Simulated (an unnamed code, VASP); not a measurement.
## ZrGe2Pd3: VASP beside the unnamed code

The input INCAR:

```
ALGO = Fast
EDIFF = 1E-6
EDIFFG = -0.08
ENCUT = 600
GGA = PE
IBRION = 2
ISIF = 3
ISMEAR = 0
LASPH = T
LCHARG = F
LREAL = F
LWAVE = F
NELM = 60
NSW = 36
PREC = Accurate
SIGMA = 0.2
```

The input KPOINTS:

```
k-points
0
Gamma
  4 4 3
```

File POSCAR:

```
ZrGe2Pd3
1.0
    4.7028863100      0.0000000000      0.0000000000
    0.0000000000      4.7028863100      0.0000000000
    0.0000000000      0.0000000000      5.2665079200
Zr Ge Pd
1 2 3
Direct
    0.0000000000      0.0000000000      0.0000000000
    0.5000000000      0.0000000000      0.0000000000
    0.0000000000      0.5000000000      0.0000000000
    0.5000000000      0.5000000000      0.5000000000
    0.5000000000      0.5000000000      0.0000000000
    0.0000000000      0.0000000000      0.5000000000
```

Input for the unnamed code:

```yaml
crystal:
  lattice:
    - [4.70288631, 0.0, 0.0]
    - [0.0, 4.70288631, 0.0]
    - [0.0, 0.0, 5.26650792]
  atoms:
    - { symbol: Zr, position: [0.0, 0.0, 0.0] }
    - { symbol: Ge, position: [0.5, 0.0, 0.0] }
    - { symbol: Ge, position: [0.0, 0.5, 0.0] }
    - { symbol: Pd, position: [0.5, 0.5, 0.5] }
    - { symbol: Pd, position: [0.5, 0.5, 0.0] }
    - { symbol: Pd, position: [0.0, 0.0, 0.5] }
basis:
  ecutwfc: 420
kpoints:
  mp_grid: { grid: [4, 4, 3] }
hamiltonian:
  xc: pbe
scf:
  occupations: { method: gaussian, width: 0.2 }
  lower_state_search: "off"
output:
  forces: true
  stress: true
  eigenvalues: true
relax:
  adjacent_minimum: "off"
  f_tol: 0.08
  max_steps: 16
  cell: { stress_tol: 0.8 }
```

Alike in both runs: task relaxation of cell and atoms; functional PBE; k mesh 4 × 4 × 3; occupations gaussian, width 0.2 eV; no spin polarisation.

```csv
,VASP,unnamed code
version,VASP 6.6.1,unnamed code
potentials or method,"VASP PAW PBE potentials, release 64 (Zr_sv, Ge_d, Pd), cutoff 600 eV","scalar-relativistic, plane waves, PAW"
valence electrons in the cell,70,94
```

```tsv
	VASP	unnamed code	unnamed code less VASP
gap on the k mesh at the Fermi level, each at its own relaxed structure (eV)	none	none	-
relaxed volume (Å³/atom)	22.77	22.71	-0.059
relaxed cell length with the largest relative difference (Å)	5.117	5.106	-0.0114
```

A gap of «none» marks a metal or a gap that the smearing closes. VASP's potentials hold 70 valence electrons a cell and the unnamed code's 94, so a difference there can come from the potentials and not from the codes.

The k mesh is coarse, so the values compare programs but aren't converged. Noted on VASP's run: the volume moved by over 15 %.

How long it took:

|  | VASP | unnamed code |
| --- | --- | --- |
| wall time | not given | 38 s |
| run on | 1 core | 1 thread |
| processor | Intel Xeon 6975P-C (Granite Rapids) | Intel Xeon at 2.7 GHz |
| launch command | `mpirun -np 1 vasp_std > vasp.out` | `dft run input.yaml --threads 1 --pin off --max-ram 2560MiB --backend cpu --events-out ev --progress --plain --runs-dir out` |

Each run was timed once on a host shared with other jobs, which can slow it. The unnamed code's time covers its whole relaxation, of 5 steps. The unnamed code was a development build.
